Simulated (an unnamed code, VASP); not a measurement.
## SrHgF2 in VASP and in the unnamed code

```xyz
12
Lattice="3.8908 0.0000 0.0000 -1.9454 3.3695 0.0000 0.0000 0.0000 19.2763" Properties=species:S:1:pos:R:3 pbc="T T T"
Hg    2.6037    0.0000   12.8508
Hg   -1.3019    2.2549    6.4254
Hg    0.6435    1.1146    0.0000
Sr    2.5979    0.0000    3.2127
Sr   -1.2989    2.2498   16.0636
Sr    0.6464    1.1197    9.6381
F     2.5985    2.2460    2.2988
F     0.6464    1.1274   15.1497
F     2.5912   -0.0038    8.7243
F     0.6459    3.3734   16.9774
F     0.6531    1.1235    4.1266
F    -1.2989    2.2422   10.5520
```

Alike in both runs: functional PBE; k mesh 6 × 6 × 2; occupations fermi-dirac, width 0.0212 eV; no spin polarisation.

The unnamed code relaxed the structure, and its values are those at the end. VASP's run is a single point on that final structure, the one shown.

|  | VASP | unnamed code |
| --- | --- | --- |
| version | VASP 6.6.1 | unnamed code |
| potentials or method | VASP PAW PBE potentials, release 64 (Hg, Sr_sv, F) | PAW plane waves |
| plane-wave cutoff (eV) | 600 | 420 |
| valence electrons in the cell | 108 | 132 |

|  | VASP | unnamed code | unnamed code less VASP |
| --- | --- | --- | --- |
| gap on the k mesh at the Fermi level (eV) | 2.79 | 2.78 | -0.009 |
| pressure (GPa) | 3.5 | 3.3 | -0.19 |
| rms of the force components (eV/Å) | 0.018 | 0.002 | -0.0161 |

VASP's potentials hold 108 valence electrons a cell and the unnamed code's 132, so a difference there can come from the potentials and not from the codes. The unnamed code's warnings: stress scf threshold loose, structure snapped to symmetry.

Spin-orbit coupling is off throughout.

Run times:

|  | VASP | unnamed code |
| --- | --- | --- |
| wall time | not given | 274 s |
| run on | 1 core | 2 threads |
| processor | Intel Xeon 8259CL | Arm Neoverse V1 |
| launch command | `mpirun -np 1 vasp_std > vasp.out` | `dft run input.yaml --threads 2 --pin off --max-ram 2560MiB --backend cpu --events-out ev --progress --plain --runs-dir out` |

Each time is that of a single run on a shared host, so it is rough. The unnamed code's time covers its whole relaxation, of 15 steps. The unnamed code was a development build. These times show the scale of the cost.
